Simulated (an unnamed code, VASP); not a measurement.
BP in VASP and in the unnamed code

Contents of INCAR:

```
SYSTEM = BP
ALGO = Normal
EDIFF = 1E-7
EDIFFG = -0.04
ENCUT = 1230
GGA = PE
GGA_COMPAT = .FALSE.
IBRION = 2
ISIF = 3
ISMEAR = 0
LASPH = .TRUE.
LCHARG = .FALSE.
LREAL = .FALSE.
LWAVE = .FALSE.
NELM = 120
NELMIN = 4
NSW = 90
PREC = Accurate
SIGMA = 0.1
```

The input KPOINTS:

```
k-points
0
G
  6 6 4
  0 0 0
```

File POSCAR:

```
BP
1.0
    1.6222816900     -4.5811220200      0.0000000000
    1.6222816900      4.5811220200      0.0000000000
    0.0000000000      0.0000000000      3.9497520300
B P
2 2
Direct
    0.5849999900      0.4150000100      0.2500000000
    0.4150000100      0.5849999900      0.7500000000
    0.8600000100      0.1399999900      0.2500000000
    0.1399999900      0.8600000100      0.7500000000
```

Input for the unnamed code:

```yaml
crystal:
  lattice:
    - [1.62228169, -4.58112202, 0.0]
    - [1.62228169, 4.58112202, 0.0]
    - [0.0, 0.0, 3.94975203]
  atoms:
    - { symbol: B, position: [0.58499999, 0.41500001, 0.25] }
    - { symbol: B, position: [0.41500001, 0.58499999, 0.75] }
    - { symbol: P, position: [0.86000001, 0.13999999, 0.25] }
    - { symbol: P, position: [0.13999999, 0.86000001, 0.75] }
basis:
  ecutwfc: 420
kpoints:
  mp_grid: { grid: [6, 6, 4] }
hamiltonian:
  xc: pbe
scf:
  occupations: { method: gaussian, width: 0.1 }
  lower_state_search: "off"
output:
  forces: true
  stress: true
  eigenvalues: true
relax:
  adjacent_minimum: "off"
  f_tol: 0.04
  max_steps: 70
  cell: { stress_tol: 0.4 }
```

Change from the starting cell: species swapped into the GdPd type (Cmcm, No. 63).

Alike in both runs: task relaxation of cell and atoms; functional PBE; k mesh 6 × 6 × 4; occupations gaussian, width 0.1 eV; no spin polarisation.

|  | VASP | unnamed code |
| --- | --- | --- |
| version | VASP 6.6.1 | unnamed code |
| potentials or method | VASP PAW PBE potentials, release 64 (B_h, P) | scalar-relativistic, plane waves, PAW |
| plane-wave cutoff (eV) | 1230 | 420 |
| valence electrons in the cell | 16 | 16 |

The unnamed code gave:

| Quantity | Value |
| --- | --- |
| gap on the k mesh at the Fermi level, each at its own relaxed structure (eV) | none |
| relaxed volume (Å³/atom) | 12.23 |
| relaxed length of the cell vector where the two differ most in proportion (Å) | 5.564 |

Question: What did VASP give for the same quantities?

Answer: gap on the k mesh at the Fermi level, each at its own relaxed structure (eV): none; relaxed volume (Å³/atom): 13.44; relaxed length of the cell vector where the two differ most in proportion (Å): 6.526.

A gap of «none» marks a metal or a gap that the smearing closes. One of these differences is far larger than is usual between the two programs; its cause wasn't traced.

The k mesh is coarse, so the values compare programs but aren't converged.

How long it took:

- unnamed code: 40 s of wall time on 1 thread of an Intel Xeon Platinum 8259CL (Skylake/Cascade Lake), started by `dft run input.yaml --threads 1 --pin off --max-ram 2048MiB --backend cpu --events-out ev --progress --plain --runs-dir out`.

Each time is that of a single run on a shared host, so it is rough. The unnamed code's time covers its whole relaxation, of 17 steps. The unnamed code was a development build. These times show the scale of the cost.
